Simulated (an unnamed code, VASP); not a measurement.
# Two plane-wave programs on SnBi2O

```
CELL_PARAMETERS angstrom
2.55636 -3.30855 0.00000
2.55636 3.30855 0.00000
0.00000 0.00000 6.03570
ATOMIC_POSITIONS crystal
Sn 0.00000 0.00000 0.00000
Bi 0.50000 0.50000 0.79870
Bi 0.50000 0.50000 0.20130
O 0.00000 0.00000 0.50000
```

Alike in both runs: task relaxation of cell and atoms; functional PBE; k mesh 4 × 4 × 4; occupations gaussian, width 0.1 eV; no spin polarisation.

```csv
,VASP,unnamed code
version,VASP 6.6.1,unnamed code
potentials or method,"VASP PAW PBE potentials, release 64 (Sn_d, Bi_d, O)","scalar-relativistic, plane waves, PAW"
plane-wave cutoff (eV),600,420
valence electrons in the cell,50,50
```

VASP gave:

| Quantity | Value |
| --- | --- |
| gap on the k mesh at the Fermi level, each at its own relaxed structure (eV) | none |
| relaxed volume (Å³/atom) | 23.37 |
| relaxed length of the cell vector where the two differ most in proportion (Å) | 8.611 |

Question: Estimate the unnamed code's values.

Answer: gap on the k mesh at the Fermi level, each at its own relaxed structure (eV): none; relaxed volume (Å³/atom): 23.02; relaxed length of the cell vector where the two differ most in proportion (Å): 8.031.

A gap of «none» marks a metal or a gap that the smearing closes. One of these differences is far larger than is usual between the two programs; its cause wasn't traced.

The k mesh is coarse, so the values compare programs but aren't converged. Neither program's run includes spin-orbit coupling.

Cost of the runs:

|  | VASP | unnamed code |
| --- | --- | --- |
| wall time | not given | 41 s |
| run on | 1 core | 1 thread |
| processor | AMD EPYC 7R43 (Zen 3) | Intel Xeon 6975P-C (Granite Rapids) |
| launch command | `mpirun -np 1 vasp_std > vasp.out` | `dft run input.yaml --threads 1 --pin off --max-ram 2560MiB --backend cpu --events-out ev --progress --plain --runs-dir out` |

Each run was timed once on a shared host, so it is rough. The unnamed code's time covers its whole relaxation, of 20 steps. The unnamed code was a development build. These times show the scale of the cost.
